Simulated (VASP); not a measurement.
# Re (Im-3m) in VASP: single point with PBE

Aim: the single point of Re with PBE.

Everything below comes from runs of VASP 6.6.1. Logs are shortened: lines on timing, memory, paths and dates and some standing lists are left out, and cuts for length are marked.

## Step 1: The cell of the first run

The structure is cubic, space group Im-3m (No. 229). Conventional cell: a = 3.114 Å, b = 3.114 Å, c = 3.114 Å, α = 90.00°, β = 90.00°, γ = 90.00°. Re (site symmetry m-3m) has 14 Re at 2.70 to 3.11 Å within 3.6 Å.

This isn't the form of Re at room conditions, which is hcp.

## Step 2: Single point, PBE

INCAR reads:

```
SYSTEM = Re
PREC = Accurate
ENCUT = 600
EDIFF = 1E-6
ISMEAR = -1
SIGMA = 0.05
LREAL = .FALSE.
LASPH = .TRUE.
NELM = 120
ALGO = Normal
ISIF = 2
LWAVE = .FALSE.
LCHARG = .FALSE.
GGA = PE
NBANDS = 10
GGA_COMPAT = .FALSE.
```

KPOINTS reads:

```
Automatic mesh
0
G
  8 8 8
  0 0 0
```

POSCAR reads:

```
Re
1.0
   -1.5570899009      1.5570899009      1.5570899009
    1.5570899009     -1.5570899009      1.5570899009
    1.5570899009      1.5570899009     -1.5570899009
Re
1
Direct
    0.0000000000      0.0000000000      0.0000000000
```

Potentials or basis: VASP PAW PBE potentials, release 64 (Re).

Run with:

```console
$ cat potpaw_PBE.64/Re/POTCAR > POTCAR
$ mpirun -np 1 vasp_std > vasp.out
```

OUTCAR:

```text
SYSTEM = Re
   PREC = Accurate
   ENCUT = 600
   EDIFF = 1E-6
   ISMEAR = -1
   LREAL = .FALSE.
   LASPH = .TRUE.
   NELM = 120
   ISIF = 2
   GGA = PE

 ion  position               nearest neighbor table
   1  0.000  0.000  0.000-

  LATTYP: Found a body centered cubic cell.
 ALAT       =     3.1141798018

  Lattice vectors:

 A1 = (  -1.5570899009,   1.5570899009,   1.5570899009)
 A2 = (   1.5570899009,  -1.5570899009,   1.5570899009)
 A3 = (   1.5570899009,   1.5570899009,  -1.5570899009)

Analysis of symmetry for initial positions (statically):
=====================================================================
 Subroutine PRICEL returns:
 Original cell was already a primitive cell.

 Routine SETGRP: Setting up the symmetry group for a
 body centered cubic supercell.

 Subroutine GETGRP returns: Found 48 space group operations
 (whereof 48 operations were pure point group operations)
 out of a pool of 48 trial point group operations.

The static configuration has the point symmetry O_h .

Analysis of symmetry for dynamics (positions and initial velocities):
=====================================================================
 Subroutine PRICEL returns:
 Original cell was already a primitive cell.

 Routine SETGRP: Setting up the symmetry group for a
 body centered cubic supercell.

 Subroutine GETGRP returns: Found 48 space group operations
 (whereof 48 operations were pure point group operations)
 out of a pool of 48 trial point group operations.

The dynamic configuration has the point symmetry O_h .

 Subroutine INISYM returns: Found 48 space group operations
 (whereof 48 operations are pure point group operations),
 and found     1 'primitive' translations

----------------------------------------------------------------------------------------

                                     Primitive cell

  volume of cell :      15.1008

  direct lattice vectors                    reciprocal lattice vectors
    -1.557089901  1.557089901  1.557089901     0.000000000  0.321111838  0.321111838
     1.557089901 -1.557089901  1.557089901     0.321111838  0.000000000  0.321111838
     1.557089901  1.557089901 -1.557089901     0.321111838  0.321111838  0.000000000

  length of vectors
     2.696958820  2.696958820  2.696958820     0.454120716  0.454120716  0.454120716

  position of ions in fractional coordinates (direct lattice)
     0.000000000  0.000000000  0.000000000
[... 79 lines left out ...]
   NSW    =      0    number of steps for IOM
   IBRION =     -1    ionic relax: 0-MD 1-quasi-New 2-CG
   NFREE  =      0    steps in history (QN), initial steepest desc. (CG)
   ISIF   =      2    stress and relaxation
   ISYM   =      2    0-nonsym 1-usesym 2-fastsym
   POTIM  = 0.5000    time-step for ionic-motion
   TEBEG  =    0.0;   TEEND  =   0.0 temperature during run
   PSTRESS=    0.0 pullay stress
   NELECT =       7.0000    total number of electrons
   NUPDOWN=      -1.0000    fix difference up-down
   EMIN   =  10.00;   EMAX   =-10.00  energy-range for DOS
   EFERMI =   0.00;   METHOD = LEGACY
   ISMEAR =    -1;   SIGMA  =   0.05  broadening in eV -4-tet -1-fermi 0-gaus
   EFERMI_NEDOS =   21; number of points for ismear=-14 and -15
   IALGO  =     38    algorithm
   IMIX   =      4    mixing-type and parameters
     AMIX     =   0.40;   BMIX     =  1.00
     AMIX_MAG =   1.60;   BMIX_MAG =  1.00
  volume/ion in A,a.u.               =      15.10       101.91
  Fermi-wavevector in a.u.,A,eV,Ry     =   1.266992  2.394267 21.841002  1.605268
  Thomas-Fermi vector in A             =   2.400163
   LORBIT       =      0    0 simple, 1 ext, 2 COOP (PROOUT), +10 PAW based schemes
   GGA     = PE    functional components
   LHFCALC =     F    Hartree Fock is set to
   AEXX    =    0.0000 exact exchange contribution
   IVDW    =     0    specifies the selected vdW correction
   LEPSILON=     F    determine dielectric tensor
   LRPA    =     F    only Hartree local field effects (RPA)
 non-spin polarized calculation
  energy-cutoff  :      600.00
  volume of cell :       15.10
 maximum number of plane-waves:       531
 NGX is ok and might be reduce to    24
   NGX = 11   NGY = 11   NGZ = 11

 number of electron       7.0000000 magnetization

 Free energy of the ion-electron system (eV)
  ---------------------------------------------------
  ext. energy  EPLUGINS =         0.00000000
  ---------------------------------------------------
  free energy    TOTEN  =       -12.12995846 eV

  energy without entropy =      -12.12069340  energy(sigma->0) =      -12.12532593

 E-fermi :   8.4273     XC(G=0): -13.5868

 val. band max:        8.4163677979   @ k =   0.5000   0.0000   0.0000
 cond. band min:       8.5250340580   @ k =   0.2500   0.1250   0.0000
 fundamental gap:      0.1086662601
 Fermi energy:         8.4272905887

 k-point     1 :       0.0000    0.0000    0.0000
  band No.  band energies     occupation
      1      -2.1096      2.00000
      2       5.8498      2.00000
      3       5.8498      2.00000
      4       5.8498      2.00000
      5       9.2240      0.00000
      6       9.2240      0.00000
      7      23.9857      0.00000
      8      23.9857      0.00000
      9      23.9857      0.00000
     10      35.7658      0.00000
[... 287 lines left out ...]
 k-point    24 :      -0.3750    0.3750    0.2500
  band No.  band energies     occupation
      1       2.8750      2.00000
      2       3.5707      2.00000
      3       6.6507      2.00000
      4       7.4749      2.00000
      5      10.6452      0.00000
      6      11.7275      0.00000
      7      21.3580      0.00000
      8      23.9782      0.00000
      9      25.5347      0.00000
     10      29.1337      0.00000

 [... further k-points ...]

------------------------ aborting loop because EDIFF is reached ----------------------------------------

  FORCE on cell =-STRESS in cart. coord.  units (eV):
  Direction    XX          YY          ZZ          XY          YZ          ZX
  --------------------------------------------------------------------------------------
  -------------------------------------------------------------------------------------
  Total       -0.0733581     -0.0733581     -0.0733581     -0.0000000     -0.0000000      0.0000000
  in kB       -7.7831910     -7.7831910     -7.7831910     -0.0000000     -0.0000000      0.0000000
  external PRESSURE =      -7.7831910 kB  Pullay stress =       0.0000000 kB

 VOLUME and BASIS-vectors are now :
 -----------------------------------------------------------------------------
  energy-cutoff  :      600.00
  volume of cell :       15.10
      direct lattice vectors                 reciprocal lattice vectors
    -1.557089901  1.557089901  1.557089901     0.000000000  0.321111838  0.321111838
     1.557089901 -1.557089901  1.557089901     0.321111838  0.000000000  0.321111838
     1.557089901  1.557089901 -1.557089901     0.321111838  0.321111838  0.000000000

 POSITION                                       TOTAL-FORCE (eV/Angst)
 -----------------------------------------------------------------------------------
      0.00000      0.00000      0.00000         0.000000      0.000000     -0.000000
 -----------------------------------------------------------------------------------
    total drift:                                0.000000      0.000000      0.000000

  FREE ENERGIE OF THE ION-ELECTRON SYSTEM (eV)
  ---------------------------------------------------
  free  energy   TOTEN  =       -12.1299584561 eV

  energy  without entropy=      -12.1206933994  energy(sigma->0) =      -12.12532593
```

stdout:

```text
POSCAR found type information on POSCAR Re
 POSCAR found :  1 types and       1 ions
 scaLAPACK will be used
 LDA part: xc-table for (Slater+PW92), standard interpolation
 POSCAR, INCAR and KPOINTS ok, starting setup
 FFT: planning ... GRIDC
 FFT: planning ... GRID_SOFT
 FFT: planning ... GRID
 WAVECAR not read
 entering main loop
```

It took 6 s on 1 thread of Intel Xeon 8481C, shared host; peak memory 0.14 GiB.

What came out:

| Item | Value |
| --- | --- |
| Free energy | -12.1300 eV |
| Pressure | -0.8 GPa |
| Band gap on the k mesh | zero (an odd number of electrons rules out a gap without spin polarisation) |

Caveat: spin-orbit coupling is left out, which moves the levels of the heavy elements.

The gap in the log of VASP goes by the Fermi energy; the results here count the filled bands.